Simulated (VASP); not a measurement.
# Na (P6_3/mmc) in VASP: further runs, part 2 of 2

VASP 6.6.1. The steps go on from the part before.

### Step 4. Relaxation of cell and atoms, PBEsol, target pressure 10 GPa, at which the enthalpy is minimised

File INCAR:

```
SYSTEM = Na
ALGO = Normal
EDIFF = 1E-6
EDIFFG = -0.01
ENCUT = 600
GGA = PS
IBRION = 2
ISIF = 3
ISMEAR = -1
LASPH = .True.
LCHARG = .False.
LREAL = .False.
LWAVE = .False.
NELM = 80
NSW = 60
PREC = Accurate
PSTRESS = 100.0
SIGMA = 0.05
```

File KPOINTS:

```
k-points
0
Gamma
  8 8 3
  0 0 0
```

File POSCAR:

```
Na
1.0
    3.7003831212      0.0000000000      0.0000000000
   -1.8501915606      3.2046257867      0.0000000000
    0.0000000000      0.0000000000     12.5373215400
Na
4
Direct
    0.6666666667      0.3333333333      0.7500000000
    0.0000000000      0.0000000000      0.5000000000
    0.3333333333      0.6666666667      0.2500000000
    0.0000000000      0.0000000000      0.0000000000
```

Potentials or basis: VASP PAW PBE potentials, release 64 (Na_pv).

Command:

```sh
> cat potpaw_PBE.64/Na_pv/POTCAR > POTCAR
> mpirun -np 1 vasp_std > vasp.out
```

OUTCAR:

```text
SYSTEM = Na
   EDIFF = 1E-6
   EDIFFG = -0.01
   ENCUT = 600
   GGA = PS
   IBRION = 2
   ISIF = 3
   ISMEAR = -1
   LASPH = .True.
   LREAL = .False.
   NELM = 80
   NSW = 60
   PREC = Accurate
   PSTRESS = 100.0

 ion  position               nearest neighbor table
   1  0.667  0.333  0.750-
   2  0.000  0.000  0.500-
   3  0.333  0.667  0.250-
   4  0.000  0.000  0.000-

  LATTYP: Found a hexagonal cell.
 ALAT       =     3.7003831212
 C/A-ratio  =     3.3881144545

  Lattice vectors:

 A1 = (   3.7003831212,   0.0000000000,   0.0000000000)
 A2 = (  -1.8501915606,   3.2046257867,   0.0000000000)
 A3 = (   0.0000000000,   0.0000000000,  12.5373215400)

Analysis of symmetry for initial positions (statically):
=====================================================================
 Subroutine PRICEL returns:
 Original cell was already a primitive cell.

 Routine SETGRP: Setting up the symmetry group for a
 hexagonal supercell.

 Subroutine GETGRP returns: Found 24 space group operations
 (whereof 12 operations were pure point group operations)
 out of a pool of 24 trial point group operations.

The static configuration has the point symmetry D_3d.
 The point group associated with its full space group is D_6h.

Analysis of symmetry for dynamics (positions and initial velocities):
=====================================================================
 Subroutine PRICEL returns:
 Original cell was already a primitive cell.

 Routine SETGRP: Setting up the symmetry group for a
 hexagonal supercell.

 Subroutine GETGRP returns: Found 24 space group operations
 (whereof 12 operations were pure point group operations)
 out of a pool of 24 trial point group operations.

The dynamic configuration has the point symmetry D_3d.
 The point group associated with its full space group is D_6h.

 Subroutine INISYM returns: Found 24 space group operations
 (whereof 12 operations are pure point group operations),
 and found     1 'primitive' translations

----------------------------------------------------------------------------------------

                                     Primitive cell

  volume of cell :     148.6719

  direct lattice vectors                    reciprocal lattice vectors
     3.700383121  0.000000000  0.000000000     0.270242288  0.156024458  0.000000000
    -1.850191561  3.204625787  0.000000000     0.000000000  0.312048915  0.000000000
     0.000000000  0.000000000 12.537321540     0.000000000  0.000000000  0.079761853

  length of vectors
     3.700383121  3.700383121 12.537321540     0.312048915  0.312048915  0.079761853

  position of ions in fractional coordinates (direct lattice)
     0.666666667  0.333333333  0.750000000
     0.000000000  0.000000000  0.500000000
     0.333333333  0.666666667  0.250000000
     0.000000000  0.000000000  0.000000000

  ion indices of the primitive-cell ions
   primitive index   ion index
                 1           1
                 2           2
                 3           3
                 4           4

----------------------------------------------------------------------------------------

 KPOINTS: k-points

Automatic generation of k-mesh.
 Grid dimensions read from file:
 generate k-points for:    8    8    3

 Generating k-lattice:

  Cartesian coordinates                     Fractional coordinates (reciprocal lattice)
     0.033780286  0.019503057  0.000000000     0.125000000 -0.000000000  0.000000000
     0.000000000  0.039006114  0.000000000     0.000000000  0.125000000  0.000000000
     0.000000000  0.000000000  0.026587284     0.000000000  0.000000000  0.333333333

  Length of vectors
     0.039006114  0.039006114  0.026587284

  Shift w.r.t. Gamma in fractional coordinates (k-lattice)
     0.000000000  0.000000000  0.000000000

 Subroutine IBZKPT returns following result:
 ===========================================

 Found     20 irreducible k-points:

 Following reciprocal coordinates:
            Coordinates               Weight
  0.000000  0.000000  0.000000      1.000000
  0.125000  0.000000  0.000000      6.000000
  0.250000  0.000000  0.000000      6.000000
  0.375000 -0.000000  0.000000      6.000000
  0.500000  0.000000  0.000000      3.000000
  0.125000  0.125000  0.000000      6.000000
[... 12 lines left out ...]
  0.250000  0.250000  0.333333     12.000000
  0.375000  0.250000  0.333333     12.000000
   k-points           NKPTS =     20   k-points in BZ     NKDIM =     20   number of bands    NBANDS=     18
   number of dos      NEDOS =    301   number of ions     NIONS =      4
   total plane-waves  NPLWV =  90000
   dimension x,y,z NGX =    30 NGY =   30 NGZ =  100
   dimension x,y,z NGXF=    60 NGYF=   60 NGZF=  200
   ions per type =               4
   NGX,Y,Z   is equivalent  to a cutoff of  13.48, 13.48, 13.26 a.u.
   NGXF,Y,Z  is equivalent  to a cutoff of  26.96, 26.96, 26.52 a.u.
 SYSTEM =  Na
   PREC   = accura    normal or accurate (medium, high low for compatibility)
   ISTART =      0    job   : 0-new  1-cont  2-samecut
   ICHARG =      2    charge: 1-file 2-atom 10-const
   ISPIN  =      1    spin polarized calculation?
   LNONCOLLINEAR =      F non collinear calculations
   LSORBIT =      F    spin-orbit coupling
   LASPH  =      T    aspherical Exc in radial PAW
   ENCUT  =  600.0 eV  44.10 Ry    6.64 a.u.   7.39  7.39 25.04*2*pi/ulx,y,z
   NELM   =     80;   NELMIN=  2; NELMDL= -5     # of ELM steps
   EDIFF  = 0.1E-05   stopping-criterion for ELM
   LREAL  =      F    real-space projection
   EDIFFG = -.1E-01   stopping-criterion for IOM
   NSW    =     60    number of steps for IOM
   IBRION =      2    ionic relax: 0-MD 1-quasi-New 2-CG
   NFREE  =      1    steps in history (QN), initial steepest desc. (CG)
   ISIF   =      3    stress and relaxation
   ISYM   =      2    0-nonsym 1-usesym 2-fastsym
   POTIM  = 0.5000    time-step for ionic-motion
   TEBEG  =    0.0;   TEEND  =   0.0 temperature during run
   PSTRESS=  100.0 pullay stress
   NELECT =      28.0000    total number of electrons
   NUPDOWN=      -1.0000    fix difference up-down
   EMIN   =  10.00;   EMAX   =-10.00  energy-range for DOS
   EFERMI =   0.00;   METHOD = LEGACY
   ISMEAR =    -1;   SIGMA  =   0.05  broadening in eV -4-tet -1-fermi 0-gaus
   EFERMI_NEDOS =   21; number of points for ismear=-14 and -15
   IALGO  =     38    algorithm
   IMIX   =      4    mixing-type and parameters
     AMIX     =   0.40;   BMIX     =  1.00
     AMIX_MAG =   1.60;   BMIX_MAG =  1.00
  volume/ion in A,a.u.               =      37.17       250.82
  Fermi-wavevector in a.u.,A,eV,Ry     =   0.938393  1.773305 11.981028  0.880581
  Thomas-Fermi vector in A             =   2.065600
   LORBIT       =      0    0 simple, 1 ext, 2 COOP (PROOUT), +10 PAW based schemes
   GGA     = PS    functional components
   LHFCALC =     F    Hartree Fock is set to
   AEXX    =    0.0000 exact exchange contribution
   IVDW    =     0    specifies the selected vdW correction
   LEPSILON=     F    determine dielectric tensor
   LRPA    =     F    only Hartree local field effects (RPA)
 conjugate gradient relaxation of ions
 non-spin polarized calculation
  energy-cutoff  :      600.00
  volume of cell :      148.67
 maximum number of plane-waves:      5024
 NGX is ok and might be reduce to    30

--------------------------------------- Ionic step        1  -------------------------------------------

 number of electron      27.9999992 magnetization

 Free energy of the ion-electron system (eV)
  ---------------------------------------------------
  ext. energy  EPLUGINS =         0.00000000
  ---------------------------------------------------
  free energy    TOTEN  =        -5.58534395 eV

  energy without entropy =       -5.56719662  energy(sigma->0) =       -5.57627028

------------------------ aborting loop because EDIFF is reached ----------------------------------------

  FORCE on cell =-STRESS in cart. coord.  units (eV):
  Direction    XX          YY          ZZ          XY          YZ          ZX
  --------------------------------------------------------------------------------------
  -------------------------------------------------------------------------------------
  Total        0.1583130      0.1583130     -0.7323593      0.0000000     -0.0000000      0.0000000
  in kB        1.7060763      1.7060763     -7.8923439      0.0000000     -0.0000000      0.0000000
  external PRESSURE =    -101.4933971 kB  Pullay stress =     100.0000000 kB
[... 305 lines left out ...]
  enthalpy is  TOTEN    =         1.0859871577 eV   P V=        5.4862379080

--------------------------------------- Ionic step        9  -------------------------------------------

 number of electron      28.0000025 magnetization

 Free energy of the ion-electron system (eV)
  ---------------------------------------------------
  ext. energy  EPLUGINS =         0.00000000
  ---------------------------------------------------
  free energy    TOTEN  =        -4.41306218 eV

  energy without entropy =       -4.40239907  energy(sigma->0) =       -4.40773062

 E-fermi :   2.3268     XC(G=0):  -8.0711

 val. band max:        2.1023665024   @ k =   0.2500   0.2500   0.3333
 cond. band min:       2.3838615995   @ k =   0.3750   0.1250   0.3333
 fundamental gap:      0.2814950971
 Fermi energy:         2.3268076676

 k-point     1 :       0.0000    0.0000    0.0000
  band No.  band energies     occupation
      1     -22.5239      2.00000
      2     -22.4206      2.00000
      3     -22.4201      2.00000
      4     -22.3421      2.00000
      5     -22.3421      2.00000
      6     -22.3285      2.00000
[... 10 lines left out ...]
     17       3.9794      0.00000
     18      10.0479      0.00000
[... 428 lines left out ...]
  FREE ENERGIE OF THE ION-ELECTRON SYSTEM (eV)
  ---------------------------------------------------
  free  energy   TOTEN  =        -4.4130621789 eV

  energy  without entropy=       -4.4023990675  energy(sigma->0) =       -4.40773062

  enthalpy is  TOTEN    =         1.0859442868 eV   P V=        5.4990064657

 reached required accuracy - stopping structural energy minimisation
```

CONTCAR:

```text
Na
   1.00000000000000
     3.1684264292715043    0.0000000000000000    0.0000000000000000
    -1.5842132146357522    2.7439377777795113   -0.0000000000000000
    -0.0000000000000000   -0.0000000000000000   10.1339072814455129
  Na
     4
Direct
     0.6666666667000030    0.3333333332999970    0.7500000000000000
     0.0000000000000000    0.0000000000000000    0.5000000000000000
     0.3333333332999970    0.6666666667000030    0.2500000000000000
     0.0000000000000000    0.0000000000000000    0.0000000000000000

  0.00000000E+00  0.00000000E+00  0.00000000E+00
  0.00000000E+00  0.00000000E+00  0.00000000E+00
  0.00000000E+00  0.00000000E+00  0.00000000E+00
  0.00000000E+00  0.00000000E+00  0.00000000E+00
```

Wall time 9.7 min (1 thread of Intel Xeon 8259CL, shared host); peak memory 0.27 GiB.

What came out:

| Quantity | Value |
| --- | --- |
| Free energy | -4.4131 eV |
| Relaxed volume | 22.03 Å³/atom |
| Relaxed cell | a = 3.168 Å, b = 3.168 Å, c = 10.134 Å, α = 90.00°, β = 90.00°, γ = 120.00° |
| Space group after relaxing (to 0.1 Å) | P6_3/mmc (No. 194) |
| Energy change on relaxing (the run minimises the enthalpy) | +293.1 meV/atom |
| Ionic steps | 9 |
| Pressure after relaxing | 10.0 GPa |
| Band gap on the k mesh | zero (bands 14 and 15 overlap by 4.37 eV) |

Step by step:
| step | energy change (eV) | largest force (eV/Å) | pressure (GPa) | volume (Å³) |
| --- | --- | --- | --- | --- |
| 1 | 0.0000 | 0.0000 | -0.15 | 148.67 |
| 2 | 0.4899 | 0.0000 | 4.98 | 103.54 |
| 3 | 1.0124 | 0.0000 | 8.79 | 91.05 |
| 4 | 1.2038 | 0.0000 | 10.14 | 87.79 |
| 5 | 1.1412 | 0.0000 | 9.64 | 88.81 |
| 6 | 1.1364 | 0.0000 | 9.70 | 88.78 |
| 7 | 1.1359 | 0.0000 | 9.72 | 88.70 |
| 8 | 1.1851 | 0.0000 | 10.12 | 87.90 |
| 9 | 1.1723 | 0.0000 | 9.98 | 88.10 |

Final structure:
```yaml
crystal:
  lattice:
    - [3.16843, 0.00000, 0.00000]
    - [-1.58421, 2.74394, 0.00000]
    - [0.00000, 0.00000, 10.13391]
  atoms:
    - { symbol: Na, position: [0.66667, 0.33333, 0.75000] }
    - { symbol: Na, position: [0.00000, 0.00000, 0.50000] }
    - { symbol: Na, position: [0.33333, 0.66667, 0.25000] }
    - { symbol: Na, position: [0.00000, 0.00000, 0.00000] }
```

Levels at points of the mesh, in eV from the Fermi level:
| k point | band 12 | band 13 | band 14 | band 15 | band 16 | band 17 |
| --- | --- | --- | --- | --- | --- | --- |
| (0.00, 0.00, 0.00) | -24.64 | -4.60 | -3.07 | -3.07 | 0.77 | 1.65 |
| (0.50, 0.00, 0.00) | -24.66 | 0.21 | 0.40 | 1.31 | 1.60 | 1.96 |

Caveat: the cell is relaxed towards a set pressure, so the run minimises the enthalpy, not the energy; the volume moved by over 15 % at a fixed basis, so the end points are rough; the PAW data sets were made with another functional, which shifts forces and pressure a little.

### Step 5. The runs side by side

| cell | gap on the mesh (eV) | pressure (GPa) |
| --- | --- | --- |
| relaxed to 2 GPa | none | 2.0 |
| relaxed to 5 GPa | none | 5.0 |
| relaxed to 10 GPa | none | 10.0 |

Alike in all rows: task relaxation of cell and atoms; level PBEsol; potentials or basis VASP PAW PBE potentials, release 64 (Na_pv); no spin polarisation; k mesh 8 × 8 × 3; cutoff (eV) 600; smearing fermi-dirac 0.05 eV.

Caveats: the cell is relaxed towards a set pressure, so the run minimises the enthalpy, not the energy; the volume moved by over 15 % at a fixed basis, so the end points are rough; the PAW data sets were made with another functional, which shifts forces and pressure a little.

Absolute energies hang on the potentials; compare differences alone.

The gap in the log of VASP goes by the Fermi energy; the results here count the filled bands.